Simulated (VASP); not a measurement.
# ZnO in VASP: notebook

Runs on ZnO. Level: PBE. Tasks: single point.

All numbers are computed with VASP 6.6.1; they aren't measurements. Logs are shortened: lines on timing, memory, paths and dates and some standing lists are left out, and cuts for length are marked.

### Step 1. The cell of the first run

Symmetry: P6_3mc, No. 186, hexagonal system. Conventional cell: a = 3.279 Å, b = 3.279 Å, c = 5.293 Å, α = 90.00°, β = 90.00°, γ = 120.00°. Within 2.6 Å of Zn (site symmetry 3m) lie 4 O at 2.00 to 2.01 Å. Within 2.6 Å of Zn (site symmetry 3m) lie 4 O at 2.00 to 2.01 Å. Within 2.6 Å of O (site symmetry 3m) lie 4 Zn at 2.00 to 2.01 Å. Within 2.6 Å of O (site symmetry 3m) lie 4 Zn at 2.00 to 2.01 Å.

### Step 2. Single point, PBE

Input file INCAR:

```
SYSTEM = ZnO
  PREC = Accurate
  ENCUT = 520
  EDIFF = 1E-6
  ISMEAR = 0
  SIGMA = 0.02
  LREAL = Auto
  LASPH = .True.
  NELM = 100
  ALGO = Normal
  ISIF = 2
  LWAVE = .False.
  LCHARG = .True.
  GGA = PE
  LELF = .True.
  LVHAR = .True.
  NBANDS = 186
  LUSENCCL = .False.
```

Input file KPOINTS:

```
Automatic mesh
0
Gamma
  2 2 2
  0.5 0.5 0.5
```

Input file POSCAR:

```
ZnO
1.0
   -0.0000000001     -5.6800656690     -5.2931776513
   -4.9190811645      2.8400328345     -5.2931776513
    4.9190811645      2.8400328344     -5.2931776513
Zn O
18 18
Direct
    0.3886881560      0.0553548227      0.0553548227
    0.0553548227      0.3886881560      0.0553548227
    0.3886881560      0.7220214894      0.3886881560
    0.3886881560      0.3886881560      0.7220214894
    0.0553548227      0.0553548227      0.3886881560
    0.7220214894      0.7220214894      0.0553548227
    0.7220214894      0.3886881560      0.3886881560
    0.0553548227      0.7220214894      0.7220214894
    0.7220214894      0.0553548227      0.7220214894
    0.4442437116      0.4442437116      0.1109103782
    0.1109103782      0.7775770449      0.1109103782
    0.4442437116      0.1109103782      0.4442437116
    0.4442437116      0.7775770449      0.7775770449
    0.1109103782      0.4442437116      0.4442437116
    0.7775770449      0.1109103782      0.1109103782
    0.7775770449      0.7775770449      0.4442437116
    0.1109103782      0.1109103782      0.7775770449
    0.7775770449      0.4442437116      0.7775770449
    0.2623196218      0.9289862884      0.9289862884
    0.9289862884      0.2623196218      0.9289862884
    0.2623196218      0.5956529551      0.2623196218
    0.2623196218      0.2623196218      0.5956529551
    0.9289862884      0.9289862884      0.2623196218
    0.5956529551      0.5956529551      0.9289862884
    0.5956529551      0.2623196218      0.2623196218
    0.9289862884      0.5956529551      0.5956529551
    0.5956529551      0.9289862884      0.5956529551
    0.3178751773      0.3178751773      0.9845418440
    0.9845418440      0.6512085106      0.9845418440
    0.3178751773      0.9845418440      0.3178751773
    0.3178751773      0.6512085106      0.6512085106
    0.9845418440      0.3178751773      0.3178751773
    0.6512085106      0.9845418440      0.9845418440
    0.6512085106      0.6512085106      0.3178751773
    0.9845418440      0.9845418440      0.6512085106
    0.6512085106      0.3178751773      0.6512085106
```

Potentials or basis: VASP PAW PBE potentials, release 64 (Zn, O).

The run is started by

```sh
$ cat potpaw_PBE.64/Zn/POTCAR potpaw_PBE.64/O/POTCAR > POTCAR
$ mpirun -np 1 vasp_std > vasp.out
```

OUTCAR:

```text
SYSTEM = ZnO
   PREC = Accurate
   ENCUT = 520
   EDIFF = 1E-6
   ISMEAR = 0
   LREAL = Auto
   LASPH = .True.
   NELM = 100
   ISIF = 2
   GGA = PE

 ion  position               nearest neighbor table
   1  0.389  0.055  0.055-  30 2.00  28 2.00  33 2.00  19 2.01
   2  0.055  0.389  0.055-  32 2.00  29 2.00  28 2.00  20 2.01
   3  0.389  0.722  0.389-  30 2.00  31 2.00  34 2.00  21 2.01
   4  0.389  0.389  0.722-  28 2.00  31 2.00  36 2.00  22 2.01
   5  0.055  0.055  0.389-  35 2.00  32 2.00  30 2.00  23 2.01
   6  0.722  0.722  0.055-  33 2.00  29 2.00  34 2.00  24 2.01
[... 28 lines left out ...]
  35  0.985  0.985  0.651-   5 2.00   8 2.00   9 2.00  17 2.01
  36  0.651  0.318  0.651-   7 2.00   4 2.00   9 2.00  18 2.01

  LATTYP: Found a trigonal (rhomboedric) cell.
 ALAT       =     7.7640759690
 COS(alpha) =     0.1971795618

  Lattice vectors:

 A1 = (  -0.0000000001,  -5.6800656690,  -5.2931776513)
 A2 = (  -4.9190811645,   2.8400328345,  -5.2931776513)
 A3 = (   4.9190811645,   2.8400328344,  -5.2931776513)

Analysis of symmetry for initial positions (statically):
=====================================================================
 Subroutine PRICEL returns following result:

  LATTYP: Found a hexagonal cell.
 ALAT       =     3.2793874432
 C/A-ratio  =     1.6140751112

  Lattice vectors:

 A1 = (   1.6396937214,   2.8400328348,   0.0000000005)
 A2 = (   1.6396937213,  -2.8400328348,  -0.0000000005)
 A3 = (   0.0000000005,  -0.0000000003,  -5.2931776518)

   9 primitive cells build up your supercell.

 Routine SETGRP: Setting up the symmetry group for a
 trigonal (rhombohedral) supercell.

 Subroutine GETGRP returns: Found  6 space group operations
 (whereof  6 operations were pure point group operations)
 out of a pool of 12 trial point group operations.

The static configuration has the point symmetry C_3v.

Analysis of symmetry for dynamics (positions and initial velocities):
=====================================================================
 Subroutine PRICEL returns following result:

  LATTYP: Found a hexagonal cell.
 ALAT       =     3.2793874432
 C/A-ratio  =     1.6140751112

  Lattice vectors:

 A1 = (   1.6396937214,   2.8400328348,   0.0000000005)
 A2 = (   1.6396937213,  -2.8400328348,  -0.0000000005)
 A3 = (   0.0000000005,  -0.0000000003,  -5.2931776518)

   9 primitive cells build up your supercell.

 Routine SETGRP: Setting up the symmetry group for a
 trigonal (rhombohedral) supercell.

 Subroutine GETGRP returns: Found  6 space group operations
 (whereof  6 operations were pure point group operations)
 out of a pool of 12 trial point group operations.

The dynamic configuration has the point symmetry C_3v.

 Subroutine INISYM returns: Found  6 space group operations
 (whereof  6 operations are pure point group operations),
 and found     9 'primitive' translations

----------------------------------------------------------------------------------------

                                     Primitive cell

  volume of cell :      49.2984

  direct lattice vectors                    reciprocal lattice vectors
     1.639693721  2.840032835  0.000000001     0.304934997  0.176054303  0.000000000
     1.639693721 -2.840032835 -0.000000001     0.304934997 -0.176054303  0.000000000
     0.000000000 -0.000000000 -5.293177652     0.000000000  0.000000000 -0.188922433

  length of vectors
     3.279387443  3.279387443  5.293177652     0.352108605  0.352108605  0.188922433

  position of ions in fractional coordinates (direct lattice)
     0.666666667  0.333333333  0.499397801
     0.333333333  0.666666666  0.999397801
     0.666666666  0.333333333  0.120292199
     0.333333333  0.666666666  0.620292198

  ion indices of the primitive-cell ions
   primitive index   ion index
                 1           1
                 2          15
                 3          19
                 4          33

----------------------------------------------------------------------------------------

 KPOINTS: Automatic mesh

Automatic generation of k-mesh.
 Grid dimensions read from file:
 generate k-points for:    2    2    2

 Generating k-lattice:

  Cartesian coordinates                     Fractional coordinates (reciprocal lattice)
    -0.000000000 -0.058684768 -0.031487072     0.500000000 -0.000000000 -0.000000000
    -0.050822499  0.029342384 -0.031487072    -0.000000000  0.500000000 -0.000000000
     0.050822499  0.029342384 -0.031487072     0.000000000 -0.000000000  0.500000000

  Length of vectors
     0.066598331  0.066598331  0.066598331

  Shift w.r.t. Gamma in fractional coordinates (k-lattice)
     0.500000000  0.500000000  0.500000000

 Subroutine IBZKPT returns following result:
 ===========================================

 Found      2 irreducible k-points:

 Following reciprocal coordinates:
            Coordinates               Weight
  0.250000  0.250000  0.250000      2.000000
 -0.250000  0.250000  0.250000      6.000000
   k-points           NKPTS =      2   k-points in BZ     NKDIM =      2   number of bands    NBANDS=    186
   number of dos      NEDOS =    301   number of ions     NIONS =     36
   total plane-waves  NPLWV = 216000
   dimension x,y,z NGX =    60 NGY =   60 NGZ =   60
   dimension x,y,z NGXF=   120 NGYF=  120 NGZF=  120
   ions per type =              18  18
   NGX,Y,Z   is equivalent  to a cutoff of  12.85, 12.85, 12.85 a.u.
   NGXF,Y,Z  is equivalent  to a cutoff of  25.69, 25.69, 25.69 a.u.
 SYSTEM =  ZnO
   PREC   = accura    normal or accurate (medium, high low for compatibility)
   ISTART =      0    job   : 0-new  1-cont  2-samecut
   ICHARG =      2    charge: 1-file 2-atom 10-const
   ISPIN  =      1    spin polarized calculation?
   LNONCOLLINEAR =      F non collinear calculations
   LSORBIT =      F    spin-orbit coupling
   LASPH  =      T    aspherical Exc in radial PAW
   ENCUT  =  520.0 eV  38.22 Ry    6.18 a.u.  14.44 14.44 14.44*2*pi/ulx,y,z
   NELM   =    100;   NELMIN=  2; NELMDL= -5     # of ELM steps
   EDIFF  = 0.1E-05   stopping-criterion for ELM
   LREAL  =      T    real-space projection
   EDIFFG = 0.1E-04   stopping-criterion for IOM
   NSW    =      0    number of steps for IOM
   IBRION =     -1    ionic relax: 0-MD 1-quasi-New 2-CG
   NFREE  =      0    steps in history (QN), initial steepest desc. (CG)
   ISIF   =      2    stress and relaxation
   ISYM   =      2    0-nonsym 1-usesym 2-fastsym
   POTIM  = 0.5000    time-step for ionic-motion
   TEBEG  =    0.0;   TEEND  =   0.0 temperature during run
   PSTRESS=    0.0 pullay stress
   NELECT =     324.0000    total number of electrons
   NUPDOWN=      -1.0000    fix difference up-down
   EMIN   =  10.00;   EMAX   =-10.00  energy-range for DOS
   EFERMI =   0.00;   METHOD = LEGACY
   ISMEAR =     0;   SIGMA  =   0.02  broadening in eV -4-tet -1-fermi 0-gaus
   EFERMI_NEDOS =   21; number of points for ismear=-14 and -15
   IALGO  =     38    algorithm
   IMIX   =      4    mixing-type and parameters
     AMIX     =   0.40;   BMIX     =  1.00
     AMIX_MAG =   1.60;   BMIX_MAG =  1.00
  volume/ion in A,a.u.               =      12.32        83.17
  Fermi-wavevector in a.u.,A,eV,Ry     =   1.474229  2.785888 29.570219  2.173350
  Thomas-Fermi vector in A             =   2.589025
   LORBIT       =      0    0 simple, 1 ext, 2 COOP (PROOUT), +10 PAW based schemes
   GGA     = PE    functional components
   LHFCALC =     F    Hartree Fock is set to
   AEXX    =    0.0000 exact exchange contribution
   IVDW    =     0    specifies the selected vdW correction
   LEPSILON=     F    determine dielectric tensor
   LRPA    =     F    only Hartree local field effects (RPA)
 non-spin polarized calculation
 Gauss-broadening in eV      SIGMA  =   0.02
  energy-cutoff  :      520.00
  volume of cell :      443.69
 maximum number of plane-waves:     11981
 NGX is ok and might be reduce to    60
   NGX = 29   NGY = 29   NGZ = 29

 number of electron     323.9999861 magnetization

 Free energy of the ion-electron system (eV)
  ---------------------------------------------------
  ext. energy  EPLUGINS =         0.00000000
  ---------------------------------------------------
  free energy    TOTEN  =      -160.77562169 eV

  energy without entropy =     -160.77562169  energy(sigma->0) =     -160.77562169

 E-fermi :   0.9295     XC(G=0): -10.7261

 val. band max:        0.7878430807   @ k =   0.2500   0.2500   0.2500
 cond. band min:       2.7577939220   @ k =   0.2500   0.2500   0.2500
 fundamental gap:      1.9699508413
 Fermi energy:         0.9294841935

 k-point     1 :       0.2500    0.2500    0.2500
  band No.  band energies     occupation
      1     -16.8299      2.00000
      2     -16.4737      2.00000
      3     -16.4737      2.00000
      4     -16.4737      2.00000
      5     -16.3583      2.00000
      6     -16.3359      2.00000
[... 166 lines left out ...]
    173       6.4806      0.00000
    174       8.0885      0.00000

 k-point     2 :      -0.2500    0.2500    0.2500
  band No.  band energies     occupation
      1     -16.7772      2.00000
      2     -16.5728      2.00000
      3     -16.4983      2.00000
      4     -16.4983      2.00000
      5     -16.4201      2.00000
      6     -16.2899      2.00000
[... 166 lines left out ...]
    173       6.8913      0.00000
    174       7.3008      0.00000
 [bands above 174 left out]

------------------------ aborting loop because EDIFF is reached ----------------------------------------

  FORCE on cell =-STRESS in cart. coord.  units (eV):
  Direction    XX          YY          ZZ          XY          YZ          ZX
  --------------------------------------------------------------------------------------
  -------------------------------------------------------------------------------------
  Total        2.5706732      2.5706732      2.3991798      0.0000000      0.0000000      0.0000000
  in kB        9.2828723      9.2828723      8.6635983      0.0000000      0.0000000      0.0000000
  external PRESSURE =       9.0764476 kB  Pullay stress =       0.0000000 kB

 VOLUME and BASIS-vectors are now :
 -----------------------------------------------------------------------------
  energy-cutoff  :      520.00
  volume of cell :      443.69
      direct lattice vectors                 reciprocal lattice vectors
    -0.000000000 -5.680065669 -5.293177651    -0.000000000 -0.117369535 -0.062974144
    -4.919081164  2.840032835 -5.293177651    -0.101644999  0.058684768 -0.062974144
     4.919081164  2.840032834 -5.293177651     0.101644999  0.058684768 -0.062974144

 POSITION                                       TOTAL-FORCE (eV/Angst)
 -----------------------------------------------------------------------------------
     -0.00000     -1.89336     -2.64340         0.000000      0.000000      0.000198
     -1.63969      0.94668     -2.64340         0.000000      0.000000      0.000198
     -1.63969      0.94668     -7.93658         0.000000      0.000000      0.000198
      1.63969      0.94668     -7.93658         0.000000      0.000000      0.000198
      1.63969      0.94668     -2.64340         0.000000      0.000000      0.000198
     -3.27939     -1.89336     -7.93658         0.000000      0.000000      0.000198
[... 28 lines left out ...]
     -1.63969     -0.94668    -13.86967         0.000000      0.000000      0.003245
      1.63969     -0.94668     -8.57649         0.000000      0.000000      0.003245
 -----------------------------------------------------------------------------------
    total drift:                               -0.000006     -0.000003      0.063685

  FREE ENERGIE OF THE ION-ELECTRON SYSTEM (eV)
  ---------------------------------------------------
  free  energy   TOTEN  =      -160.7756216884 eV

  energy  without entropy=     -160.7756216884  energy(sigma->0) =     -160.77562169
```

Wall time 1.9 min (1 × NVIDIA H100 80GB with 1 thread of AMD EPYC 7R13 (Zen 3), shared host); peak memory 1.5 GiB.

What came out:

```
Free energy            : -160.7756 eV
Pressure               : 0.9 GPa
Largest force          : 0.005 eV/Å
Band gap on the k mesh : 1.97 eV
```

Forces in eV/Å, atoms in the order of the input:
```
Zn   0.000  0.000  0.000
Zn   0.000  0.000  0.000
Zn   0.000  0.000  0.000
Zn   0.000  0.000  0.000
Zn   0.000  0.000  0.000
Zn   0.000  0.000  0.000
Zn   0.000  0.000  0.000
Zn   0.000  0.000  0.000
Zn   0.000  0.000  0.000
Zn   0.000  0.000  0.002
Zn   0.000  0.000  0.002
Zn   0.000  0.000  0.002
Zn   0.000  0.000  0.002
Zn   0.000  0.000  0.002
Zn   0.000  0.000  0.002
Zn   0.000  0.000  0.002
Zn   0.000  0.000  0.002
Zn   0.000  0.000  0.002
O    0.000  0.000 -0.005
O    0.000  0.000 -0.005
O    0.000  0.000 -0.005
O    0.000  0.000 -0.005
O    0.000  0.000 -0.005
O    0.000  0.000 -0.005
O    0.000  0.000 -0.005
O    0.000  0.000 -0.005
O    0.000  0.000 -0.005
O    0.000  0.000  0.003
O    0.000  0.000  0.003
O    0.000  0.000  0.003
O    0.000  0.000  0.003
O    0.000  0.000  0.003
O    0.000  0.000  0.003
O    0.000  0.000  0.003
O    0.000  0.000  0.003
O    0.000  0.000  0.003
```

Caveat: a shifted mesh leaves out Γ, where band edges can lie.

### Step 3. Single point, PBE

Input file INCAR:

```
PREC = Accurate
ENCUT = 520
EDIFF = 1E-6
ISMEAR = 0
SIGMA = 0.02
LREAL = Auto
LASPH = T
NELM = 80
ALGO = Normal
ISIF = 2
LWAVE = F
LCHARG = F
GGA = PE
NBANDS = 186
LUSENCCL = F
```

KPOINTS is that of step 2.

Input file POSCAR:

```
ZnO
1.0
   -0.0000000001     -5.6800656690     -5.2931776513
   -4.9190811645      2.8400328345     -5.2931776513
    4.9190811645      2.8400328344     -5.2931776513
Zn O
18 18
Direct
    0.3895947788      0.0555562958      0.0546581764
    0.0560953454      0.3887471242      0.0543350006
    0.3894077159      0.7220866149      0.3879262835
    0.3896079676      0.3890046440      0.7209618794
    0.0563147431      0.0553304167      0.3878968749
    0.7228000263      0.7223739961      0.0547190981
    0.7228474598      0.3889744130      0.3878309382
    0.0562827209      0.7222077447      0.7211022915
    0.7230708396      0.0556811068      0.7212899366
    0.4449987833      0.4443007334      0.1100714284
    0.1116719533      0.7777743452      0.1098827980
    0.4450876464      0.1111989928      0.4434795737
    0.4450591962      0.7779126123      0.7769382694
    0.1114829197      0.4444166149      0.4432405366
    0.7783926901      0.1112290001      0.1102454558
    0.7782742849      0.7780857712      0.4435581599
    0.1118291687      0.1111897902      0.7767907574
    0.7782197710      0.4447069496      0.7767701959
    0.2632396935      0.9292840383      0.9283178708
    0.9296755087      0.2625321923      0.9280625279
    0.2631593374      0.5959498626      0.2614846573
    0.2630687356      0.2627165070      0.5947718795
    0.9299014043      0.9291562244      0.2614492584
    0.5965711114      0.5958079065      0.9281951707
    0.5964457071      0.2626317398      0.2614808093
    0.9298689316      0.5959040912      0.5947304124
    0.5965340944      0.9294224922      0.5950456521
    0.3186781096      0.3181079319      0.9835307430
    0.9853066013      0.6513829532      0.9836827783
    0.3188804445      0.9847366004      0.3172108229
    0.3187990665      0.6516330588      0.6505325474
    0.9853268705      0.3179584891      0.3168823367
    0.6520903129      0.9848144636      0.9838584064
    0.6519733525      0.6515500904      0.3172338371
    0.9855096710      0.9848066572      0.6504951728
    0.6521629113      0.3180622337      0.6503337045
```

Potentials or basis: VASP PAW PBE potentials, release 64 (Zn, O).

The run is started by

```sh
$ cat potpaw_PBE.64/Zn/POTCAR potpaw_PBE.64/O/POTCAR > POTCAR
$ mpirun -np 1 vasp_std > vasp.out
```

It took 2.5 min on 1 × NVIDIA H100 80GB with 1 thread of AMD EPYC 7R13 (Zen 3), shared host; peak memory 1.5 GiB.

Results (log left out):

```yaml
Free_energy: -160.7756 eV
Pressure: 0.9 GPa
Largest_force: 0.019 eV/Å
Band_gap_on_the_k_mesh: 1.97 eV
```

Forces on the atoms (eV/Å):
```
Zn  -0.004  0.003 -0.004
Zn  -0.004  0.001 -0.008
Zn  -0.005  0.000 -0.008
Zn   0.003  0.003 -0.004
Zn  -0.006  0.004 -0.006
Zn   0.002 -0.004  0.006
Zn  -0.003  0.000 -0.003
Zn   0.003  0.006  0.000
Zn   0.005  0.005 -0.001
Zn  -0.010  0.005 -0.001
Zn   0.008 -0.002 -0.003
Zn   0.003  0.002 -0.002
Zn  -0.002 -0.008 -0.002
Zn  -0.003 -0.006 -0.005
Zn  -0.001 -0.006  0.005
Zn   0.004 -0.006  0.006
Zn  -0.001 -0.001 -0.001
Zn   0.000 -0.015  0.004
O   -0.005  0.003  0.002
O   -0.002 -0.002 -0.002
O    0.002 -0.001  0.010
O   -0.002 -0.004 -0.001
O    0.000  0.003 -0.005
O    0.000  0.016 -0.011
O    0.004  0.001 -0.005
O   -0.003  0.006 -0.004
O   -0.002  0.000  0.002
O    0.006  0.002  0.001
O    0.001  0.000  0.005
O   -0.001  0.003  0.008
O    0.005 -0.005  0.011
O    0.007  0.000  0.003
O   -0.002 -0.001  0.003
O    0.003 -0.005  0.003
O    0.002 -0.005  0.008
O   -0.003  0.009  0.001
```

Levels at points of the mesh, in eV from the valence-band top:
| k point | band 160 | band 161 | band 162 | band 163 | band 164 | band 165 |
| --- | --- | --- | --- | --- | --- | --- |
| (0.25, 0.25, 0.25) | -0.49 | 0.00 | 0.00 | 1.97 | 4.29 | 4.29 |

Caveat: a shifted mesh leaves out Γ, where band edges can lie.
